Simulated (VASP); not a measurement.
Here is a VASP 6.6.1 calculation.

The input INCAR:

```
ALGO = Normal
DIPOL = 0.5 0.5 0.295
EDIFF = 1E-6
ENCUT = 520
GGA = PE
GGA_COMPAT = False
IDIPOL = 3
ISIF = 2
ISMEAR = 0
LASPH = True
LCHARG = True
LDIPOL = True
LELF = True
LREAL = False
LVACPOTAV = True
LVHAR = True
LWAVE = False
NBANDS = 42
NELM = 120
NELMDL = -8
PREC = Accurate
SIGMA = 0.05
```

KPOINTS

```
k-points
0
Gamma
  4 5 1
```

The input POSCAR:

```
Si12CO
1.0
    7.7350711403      0.0000000000      0.0000000000
    0.0000000000      5.4695212563      0.0000000000
    0.0000000000      0.0000000000     21.7238421161
Si C O
12 1 1
Direct
    0.2500000000      0.0000000000      0.1841294914
    0.7500000000      0.0000000000      0.1841294914
    0.0000000000      0.2500000000      0.1841294914
    0.5000000000      0.2500000000      0.1841294914
    0.0000000000      0.5024402206      0.2710384099
    0.5000000000      0.5024402206      0.2710384099
    0.2500000000      0.7475597794      0.2710384099
    0.7500000000      0.7475597794      0.2710384099
    0.2500000000      0.0098635024      0.3555467801
    0.7500000000      0.0098635024      0.3555467801
    0.0000000000      0.2401364976      0.3555467801
    0.5000000000      0.2401364976      0.3555467801
    0.0000000000      0.0098635024      0.4222937207
   -0.0068798322     -0.0957313905      0.4685373577
```

Potentials or basis: VASP PAW PBE potentials, release 64 (Si, C, O).

The run is started by

```bash
$ cat potpaw_PBE.64/Si/POTCAR potpaw_PBE.64/C/POTCAR potpaw_PBE.64/O/POTCAR > POTCAR
$ mpirun -np 1 vasp_std > vasp.out
```

Estimate the largest force.

2.350 eV/Å.

Predict the band gap on the k mesh.

zero (bands 29 and 30 overlap by 0.22 eV).

Forces on the atoms (eV/Å):
```
Si   0.101  0.734  0.184
Si  -0.100  0.726  0.182
Si  -0.002 -0.651  0.309
Si  -0.001 -0.675 -0.148
Si  -0.023  0.688 -0.808
Si  -0.001 -0.008 -0.031
Si   0.046 -0.165 -0.097
Si  -0.034 -0.160 -0.086
Si   0.033 -0.202 -0.512
Si  -0.110 -0.214 -0.607
Si   0.050 -0.440  0.007
Si   0.006  0.159  0.361
C    0.038  1.374 -0.796
O   -0.003 -1.165  2.041
```

The PBE single point behind this (14 atoms in its input) took 28 min of wall time on one MPI rank of AMD EPYC 9755. The host was shared with other jobs.
